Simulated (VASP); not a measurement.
# Cs3HS (Pm-3m) in VASP: a series of runs

Cs3HS is run at these levels: PBE; tasks: single point.

Everything below comes from runs of VASP 6.6.1. Logs are shortened: lines on timing, memory, paths and dates and some standing lists are left out, and cuts for length are marked.

## (1) The cell of the first run

It takes space group Pm-3m (No. 221, cubic). The conventional cell has a = 5.779 Å, b = 5.779 Å, c = 5.779 Å, α = 90.00°, β = 90.00°, γ = 90.00°. Within 5.4 Å of S (site symmetry m-3m) lie 12 Cs at 4.09 Å and 8 H at 5.00 Å. H (site symmetry m-3m) has 6 Cs at 2.89 Å within 3.8 Å. Cs (site symmetry 4/mmm) has 2 H at 2.89 Å within 3.8 Å.

## (2) Single point, PBE (38.60 Å³/atom)

Contents of INCAR:

```
ALGO = Normal
EDIFF = 1E-6
ENCUT = 500
GGA = PE
GGA_COMPAT = F
ISIF = 2
ISMEAR = 0
LASPH = T
LCHARG = F
LREAL = F
LWAVE = F
NBANDS = 25
NELM = 120
PREC = Accurate
SIGMA = 0.02
```

Contents of KPOINTS:

```
k-points
0
Gamma
  6 6 6
```

Contents of POSCAR:

```
Cs3HS
1.0
    5.7788000000      0.0000000000      0.0000000000
    0.0000000000      5.7788000000      0.0000000000
    0.0000000000      0.0000000000      5.7788000000
S H Cs
1 1 3
Direct
    0.0000000000      0.0000000000      0.0000000000
    0.5000000000      0.5000000000      0.5000000000
    0.5000000000      0.5000000000      0.0000000000
    0.5000000000      0.0000000000      0.5000000000
    0.0000000000      0.5000000000      0.5000000000
```

Potentials or basis: VASP PAW PBE potentials, release 64 (S, H, Cs_sv).

Launch:

```
cat potpaw_PBE.64/S/POTCAR potpaw_PBE.64/H/POTCAR potpaw_PBE.64/Cs_sv/POTCAR > POTCAR
mpirun -np 1 vasp_std > vasp.out
```

OUTCAR:

```text
EDIFF = 1E-6
   ENCUT = 500
   GGA = PE
   ISIF = 2
   ISMEAR = 0
   LASPH = T
   LREAL = F
   NELM = 120
   PREC = Accurate

 ion  position               nearest neighbor table
   1  0.000  0.000  0.000-
   2  0.500  0.500  0.500-
   3  0.500  0.500  0.000-
   4  0.500  0.000  0.500-
   5  0.000  0.500  0.500-

  LATTYP: Found a simple cubic cell.
 ALAT       =     5.7788000000

  Lattice vectors:

 A1 = (   5.7788000000,   0.0000000000,   0.0000000000)
 A2 = (   0.0000000000,   5.7788000000,   0.0000000000)
 A3 = (   0.0000000000,   0.0000000000,   5.7788000000)

Analysis of symmetry for initial positions (statically):
=====================================================================
 Subroutine PRICEL returns:
 Original cell was already a primitive cell.

 Routine SETGRP: Setting up the symmetry group for a
 simple cubic supercell.

 Subroutine GETGRP returns: Found 48 space group operations
 (whereof 48 operations were pure point group operations)
 out of a pool of 48 trial point group operations.

The static configuration has the point symmetry O_h .

Analysis of symmetry for dynamics (positions and initial velocities):
=====================================================================
 Subroutine PRICEL returns:
 Original cell was already a primitive cell.

 Routine SETGRP: Setting up the symmetry group for a
 simple cubic supercell.

 Subroutine GETGRP returns: Found 48 space group operations
 (whereof 48 operations were pure point group operations)
 out of a pool of 48 trial point group operations.

The dynamic configuration has the point symmetry O_h .

 Subroutine INISYM returns: Found 48 space group operations
 (whereof 48 operations are pure point group operations),
 and found     1 'primitive' translations

----------------------------------------------------------------------------------------

                                     Primitive cell

  volume of cell :     192.9803

  direct lattice vectors                    reciprocal lattice vectors
     5.778800000  0.000000000  0.000000000     0.173046307  0.000000000  0.000000000
     0.000000000  5.778800000  0.000000000     0.000000000  0.173046307  0.000000000
     0.000000000  0.000000000  5.778800000     0.000000000  0.000000000  0.173046307

  length of vectors
     5.778800000  5.778800000  5.778800000     0.173046307  0.173046307  0.173046307

  position of ions in fractional coordinates (direct lattice)
     0.000000000  0.000000000  0.000000000
     0.500000000  0.500000000  0.500000000
     0.500000000  0.500000000  0.000000000
     0.500000000  0.000000000  0.500000000
     0.000000000  0.500000000  0.500000000

  ion indices of the primitive-cell ions
   primitive index   ion index
                 1           1
                 2           2
                 3           3
                 4           4
                 5           5

----------------------------------------------------------------------------------------

 KPOINTS: k-points

Automatic generation of k-mesh.
 Grid dimensions read from file:
 generate k-points for:    6    6    6

 Generating k-lattice:

  Cartesian coordinates                     Fractional coordinates (reciprocal lattice)
     0.028841051  0.000000000  0.000000000     0.166666667  0.000000000  0.000000000
     0.000000000  0.028841051  0.000000000     0.000000000  0.166666667  0.000000000
     0.000000000  0.000000000  0.028841051     0.000000000  0.000000000  0.166666667

  Length of vectors
     0.028841051  0.028841051  0.028841051

  Shift w.r.t. Gamma in fractional coordinates (k-lattice)
     0.000000000  0.000000000  0.000000000

 Subroutine IBZKPT returns following result:
 ===========================================

 Found     20 irreducible k-points:

 Following reciprocal coordinates:
            Coordinates               Weight
  0.000000  0.000000  0.000000      1.000000
  0.166667  0.000000  0.000000      6.000000
  0.333333  0.000000  0.000000      6.000000
  0.500000  0.000000  0.000000      3.000000
  0.166667  0.166667  0.000000     12.000000
  0.333333  0.166667  0.000000     24.000000
[... 12 lines left out ...]
  0.500000  0.500000  0.333333      6.000000
  0.500000  0.500000  0.500000      1.000000
   k-points           NKPTS =     20   k-points in BZ     NKDIM =     20   number of bands    NBANDS=     25
   number of dos      NEDOS =    301   number of ions     NIONS =      5
   total plane-waves  NPLWV =  74088
   dimension x,y,z NGX =    42 NGY =   42 NGZ =   42
   dimension x,y,z NGXF=    84 NGYF=   84 NGZF=   84
   ions per type =               1   1   3
   NGX,Y,Z   is equivalent  to a cutoff of  12.08, 12.08, 12.08 a.u.
   NGXF,Y,Z  is equivalent  to a cutoff of  24.17, 24.17, 24.17 a.u.
 SYSTEM =  unknown system
   PREC   = accura    normal or accurate (medium, high low for compatibility)
   ISTART =      0    job   : 0-new  1-cont  2-samecut
   ICHARG =      2    charge: 1-file 2-atom 10-const
   ISPIN  =      1    spin polarized calculation?
   LNONCOLLINEAR =      F non collinear calculations
   LSORBIT =      F    spin-orbit coupling
   LASPH  =      T    aspherical Exc in radial PAW
   ENCUT  =  500.0 eV  36.75 Ry    6.06 a.u.  10.54 10.54 10.54*2*pi/ulx,y,z
   NELM   =    120;   NELMIN=  2; NELMDL= -5     # of ELM steps
   EDIFF  = 0.1E-05   stopping-criterion for ELM
   LREAL  =      F    real-space projection
   EDIFFG = 0.1E-04   stopping-criterion for IOM
   NSW    =      0    number of steps for IOM
   IBRION =     -1    ionic relax: 0-MD 1-quasi-New 2-CG
   NFREE  =      0    steps in history (QN), initial steepest desc. (CG)
   ISIF   =      2    stress and relaxation
   ISYM   =      2    0-nonsym 1-usesym 2-fastsym
   POTIM  = 0.5000    time-step for ionic-motion
   TEBEG  =    0.0;   TEEND  =   0.0 temperature during run
   PSTRESS=    0.0 pullay stress
   NELECT =      34.0000    total number of electrons
   NUPDOWN=      -1.0000    fix difference up-down
   EMIN   =  10.00;   EMAX   =-10.00  energy-range for DOS
   EFERMI =   0.00;   METHOD = LEGACY
   ISMEAR =     0;   SIGMA  =   0.02  broadening in eV -4-tet -1-fermi 0-gaus
   EFERMI_NEDOS =   21; number of points for ismear=-14 and -15
   IALGO  =     38    algorithm
   IMIX   =      4    mixing-type and parameters
     AMIX     =   0.40;   BMIX     =  1.00
     AMIX_MAG =   1.60;   BMIX_MAG =  1.00
  volume/ion in A,a.u.               =      38.60       260.46
  Fermi-wavevector in a.u.,A,eV,Ry     =   0.917762  1.734319 11.460015  0.842287
  Thomas-Fermi vector in A             =   2.042768
   LORBIT       =      0    0 simple, 1 ext, 2 COOP (PROOUT), +10 PAW based schemes
   GGA     = PE    functional components
   LHFCALC =     F    Hartree Fock is set to
   AEXX    =    0.0000 exact exchange contribution
   IVDW    =     0    specifies the selected vdW correction
   LEPSILON=     F    determine dielectric tensor
   LRPA    =     F    only Hartree local field effects (RPA)
 non-spin polarized calculation
 Gauss-broadening in eV      SIGMA  =   0.02
  energy-cutoff  :      500.00
  volume of cell :      192.98
 maximum number of plane-waves:      4945
   NGX = 21   NGY = 21   NGZ = 21

 number of electron      33.9999988 magnetization

 Free energy of the ion-electron system (eV)
  ---------------------------------------------------
  ext. energy  EPLUGINS =         0.00000000
  ---------------------------------------------------
  free energy    TOTEN  =       -12.79023341 eV

  energy without entropy =      -12.79023341  energy(sigma->0) =      -12.79023341

 E-fermi :   1.1988     XC(G=0):  -7.6589

 val. band max:        1.0557793234   @ k =   0.0000   0.0000   0.0000
 cond. band min:       3.0453611332   @ k =   0.0000   0.0000   0.0000
 fundamental gap:      1.9895818098
 Fermi energy:         1.1988303668

 k-point     1 :       0.0000    0.0000    0.0000
  band No.  band energies     occupation
      1     -21.0340      2.00000
      2     -20.8075      2.00000
      3     -20.8075      2.00000
      4      -8.5598      2.00000
      5      -8.2932      2.00000
      6      -8.2932      2.00000
[... 17 lines left out ...]
     24       7.1065      0.00000
     25       7.1065      0.00000

 k-point     2 :       0.1667    0.0000    0.0000
  band No.  band energies     occupation
      1     -21.0208      2.00000
      2     -20.8210      2.00000
      3     -20.8073      2.00000
      4      -8.6166      2.00000
      5      -8.2565      2.00000
      6      -8.2565      2.00000
[... 17 lines left out ...]
     24       6.7906      0.00000
     25       7.2356      0.00000

 k-point     3 :       0.3333    0.0000    0.0000
  band No.  band energies     occupation
      1     -20.9867      2.00000
      2     -20.8555      2.00000
      3     -20.8068      2.00000
      4      -8.6823      2.00000
      5      -8.1659      2.00000
      6      -8.1659      2.00000
[... 17 lines left out ...]
     24       6.2268      0.00000
     25       6.4651      0.00000

 k-point     4 :       0.5000    0.0000    0.0000
  band No.  band energies     occupation
      1     -20.9595      2.00000
      2     -20.8831      2.00000
      3     -20.8066      2.00000
      4      -8.7049      2.00000
      5      -8.1040      2.00000
      6      -8.1040      2.00000
[... 17 lines left out ...]
     24       5.9100      0.00000
     25       5.9238      0.00000
[... 365 lines left out ...]
 k-point    18 :       0.5000    0.3333    0.3333
  band No.  band energies     occupation
      1     -20.9005      2.00000
      2     -20.8811      2.00000
      3     -20.8622      2.00000
      4      -8.7009      2.00000
      5      -8.6601      2.00000
      6      -8.1356      2.00000
[... 17 lines left out ...]
     24       6.3314      0.00000
     25       6.4652      0.00000

 k-point    19 :       0.5000    0.5000    0.3333
  band No.  band energies     occupation
      1     -20.8811      2.00000
      2     -20.8807      2.00000
      3     -20.8807      2.00000
      4      -8.7742      2.00000
      5      -8.6256      2.00000
      6      -8.1474      2.00000
[... 17 lines left out ...]
     24       6.0595      0.00000
     25       6.5498      0.00000

 k-point    20 :       0.5000    0.5000    0.5000
  band No.  band energies     occupation
      1     -20.8804      2.00000
      2     -20.8804      2.00000
      3     -20.8804      2.00000
      4      -8.8554      2.00000
      5      -8.5488      2.00000
      6      -8.2082      2.00000
[... 17 lines left out ...]
     24       5.9005      0.00000
     25       6.4956      0.00000

------------------------ aborting loop because EDIFF is reached ----------------------------------------

  FORCE on cell =-STRESS in cart. coord.  units (eV):
  Direction    XX          YY          ZZ          XY          YZ          ZX
  --------------------------------------------------------------------------------------
  -------------------------------------------------------------------------------------
  Total       -0.4867334     -0.4867334     -0.4867334     -0.0000000      0.0000000     -0.0000000
  in kB       -4.0409992     -4.0409992     -4.0409992     -0.0000000      0.0000000     -0.0000000
  external PRESSURE =      -4.0409992 kB  Pullay stress =       0.0000000 kB

 VOLUME and BASIS-vectors are now :
 -----------------------------------------------------------------------------
  energy-cutoff  :      500.00
  volume of cell :      192.98
      direct lattice vectors                 reciprocal lattice vectors
     5.778800000  0.000000000  0.000000000     0.173046307  0.000000000  0.000000000
     0.000000000  5.778800000  0.000000000     0.000000000  0.173046307  0.000000000
     0.000000000  0.000000000  5.778800000     0.000000000  0.000000000  0.173046307

 POSITION                                       TOTAL-FORCE (eV/Angst)
 -----------------------------------------------------------------------------------
      0.00000      0.00000      0.00000         0.000000      0.000000      0.000000
      2.88940      2.88940      2.88940         0.000000      0.000000      0.000000
      2.88940      2.88940      0.00000         0.000000      0.000000      0.000000
      2.88940      0.00000      2.88940         0.000000      0.000000      0.000000
      0.00000      2.88940      2.88940         0.000000      0.000000      0.000000
 -----------------------------------------------------------------------------------
    total drift:                                0.000000     -0.000000      0.000000

  FREE ENERGIE OF THE ION-ELECTRON SYSTEM (eV)
  ---------------------------------------------------
  free  energy   TOTEN  =       -12.7902334096 eV

  energy  without entropy=      -12.7902334096  energy(sigma->0) =      -12.79023341
```

It took 83 s on 1 thread of Intel Xeon 8481C, shared host; peak memory 0.28 GiB.

Results:

```yaml
Free_energy: -12.7902 eV
Pressure: -0.4 GPa
Band_gap_on_the_k_mesh: 1.99 eV
```

Levels at points of the mesh, in eV from the valence-band top:
| k point | band 15 | band 16 | band 17 | band 18 | band 19 | band 20 |
| --- | --- | --- | --- | --- | --- | --- |
| (0.00, 0.00, 0.00) | 0.00 | 0.00 | 0.00 | 1.99 | 2.59 | 2.59 |
| (0.50, 0.00, 0.00) | -0.68 | -0.19 | -0.19 | 3.35 | 3.46 | 3.75 |
| (0.50, 0.50, 0.00) | -0.37 | -0.37 | -0.37 | 3.32 | 3.32 | 4.12 |
| (0.50, 0.50, 0.50) | -0.09 | -0.09 | -0.09 | 2.32 | 2.32 | 2.32 |

Caveat: spin-orbit coupling is left out, which moves the levels of the heavy elements. A k mesh can miss the band edges.

## (3) Single point, PBE (34.98 Å³/atom)

This run uses another cell than the first one, of 34.98 Å³/atom.

Contents of INCAR:

```
ALGO     = Normal         # electronic algorithm
EDIFF    = 1E-6           # SCF threshold, eV
ENCUT    = 500            # plane-wave cutoff, eV
GGA      = PE             # functional
GGA_COMPAT= F            
ISIF     = 2              # what is computed and relaxed
ISMEAR   = 0              # smearing method
LASPH    = T              # aspherical terms in the spheres
LCHARG   = F              # write CHGCAR
LREAL    = F              # projectors in reciprocal space
LWAVE    = F              # write WAVECAR
NBANDS   = 25             # bands
NELM     = 120            # most SCF steps
PREC     = Accurate       # precision mode
SIGMA    = 0.02           # smearing width, eV
```

KPOINTS is that of step 2.

Edit POSCAR of step 2 so:

```diff
@@ -2,5 +2,5 @@
 1.0
-    5.7788000000      0.0000000000      0.0000000000
-    0.0000000000      5.7788000000      0.0000000000
-    0.0000000000      0.0000000000      5.7788000000
+    5.5924000000      0.0000000000      0.0000000000
+    0.0000000000      5.5924000000      0.0000000000
+    0.0000000000      0.0000000000      5.5924000000
 S H Cs
```

Potentials or basis: VASP PAW PBE potentials, release 64 (S, H, Cs_sv).

Launch:

```
cat potpaw_PBE.64/S/POTCAR potpaw_PBE.64/H/POTCAR potpaw_PBE.64/Cs_sv/POTCAR > POTCAR
mpirun -np 1 vasp_std > vasp.out
```

Run time: 1.7 min. Hardware: 1 thread of Intel Xeon 8481C, shared host; peak memory 0.28 GiB.

Results (log left out):

```
Free energy            : -12.7671 eV
Pressure               : 0.9 GPa
Band gap on the k mesh : 2.16 eV (least direct gap 2.28 eV)
```

Levels at points of the mesh, in eV from the valence-band top:
```csv
k point,band 14,band 15,band 16,band 17,band 18,band 19,band 20,band 21
"(0.00, 0.00, 0.00)",-2.64,-0.12,-0.12,-0.12,2.16,2.49,2.49,2.84
"(0.50, 0.00, 0.00)",-1.65,-0.90,-0.37,-0.37,3.29,3.78,3.87,3.97
"(0.50, 0.50, 0.00)",-0.79,-0.60,-0.52,-0.52,3.40,3.40,4.31,4.84
"(0.50, 0.50, 0.50)",-0.20,-0.20,-0.20,0.00,2.35,2.35,2.35,3.25
```

Caveat: spin-orbit coupling is left out, which moves the levels of the heavy elements.

## (4) Single point, PBE

This run uses another cell than the first one, of 36.90 Å³/atom.

Contents of INCAR:

```
SYSTEM = Cs3HS
  ALGO = Normal
  EDIFF = 1E-6
  ENCUT = 500
  GGA = PE
  GGA_COMPAT = .FALSE.
  ISIF = 2
  ISMEAR = 0
  LASPH = .TRUE.
  LCHARG = .FALSE.
  LREAL = .FALSE.
  LWAVE = .FALSE.
  NBANDS = 25
  NELM = 120
  PREC = Accurate
  SIGMA = 0.05
```

Contents of KPOINTS:

```
k-points
0
G
  4 4 4
  0 0 0
```

Edit POSCAR of step 3 so:

```diff
@@ -2,5 +2,5 @@
 1.0
-    5.5924000000      0.0000000000      0.0000000000
-    0.0000000000      5.5924000000      0.0000000000
-    0.0000000000      0.0000000000      5.5924000000
+    5.6928418721      0.0000000000      0.0000000000
+    0.0000000000      5.6928418721      0.0000000000
+    0.0000000000      0.0000000000      5.6928418721
 S H Cs
```

Launch:

```
cat potpaw_PBE.64/S/POTCAR potpaw_PBE.64/H/POTCAR potpaw_PBE.64/Cs_sv/POTCAR > POTCAR
mpirun -np 1 vasp_std > vasp.out
```

It took 64 s on 1 thread of Intel Xeon (Emerald Rapids), shared host; peak memory 0.25 GiB.

The run converged. Its results:

| Property | Result |
| --- | --- |
| Free energy | -12.7950 eV |
| Pressure | 0.1 GPa |
| Band gap on the k mesh | 2.12 eV |

Levels at points of the mesh, in eV from the valence-band top:
| k point | band 14 | band 15 | band 16 | band 17 | band 18 | band 19 | band 20 | band 21 |
| --- | --- | --- | --- | --- | --- | --- | --- | --- |
| (0.00, 0.00, 0.00) | -2.48 | 0.00 | 0.00 | 0.00 | 2.12 | 2.60 | 2.60 | 2.95 |
| (0.50, 0.00, 0.00) | -1.59 | -0.72 | -0.22 | -0.22 | 3.38 | 3.67 | 3.86 | 3.99 |
| (0.50, 0.50, 0.00) | -0.80 | -0.42 | -0.38 | -0.38 | 3.42 | 3.42 | 4.26 | 4.77 |
| (0.50, 0.50, 0.50) | -0.09 | -0.09 | -0.09 | -0.07 | 2.39 | 2.39 | 2.39 | 3.29 |

Caveat: spin-orbit coupling is left out, which moves the levels of the heavy elements. A k mesh can miss the band edges.

## (5) Overview

| cell | k mesh | smearing | gap on the mesh (eV) | pressure (GPa) |
| --- | --- | --- | --- | --- |
| a = 5.779 Å, 5 atoms | 6 × 6 × 6 | gaussian 0.02 eV | 1.99 | -0.4 |
| a = 5.592 Å, 5 atoms | 6 × 6 × 6 | gaussian 0.02 eV | 2.16 | 0.9 |
| a = 5.693 Å, 5 atoms | 4 × 4 × 4 | gaussian 0.05 eV | 2.12 | 0.1 |

Alike in all rows: task single point; level PBE; potentials or basis VASP PAW PBE potentials, release 64 (S, H, Cs_sv); no spin polarisation; cutoff (eV) 500.

Caveats: spin-orbit coupling is left out, which moves the levels of the heavy elements.

Absolute energies hang on the potentials; compare differences alone.
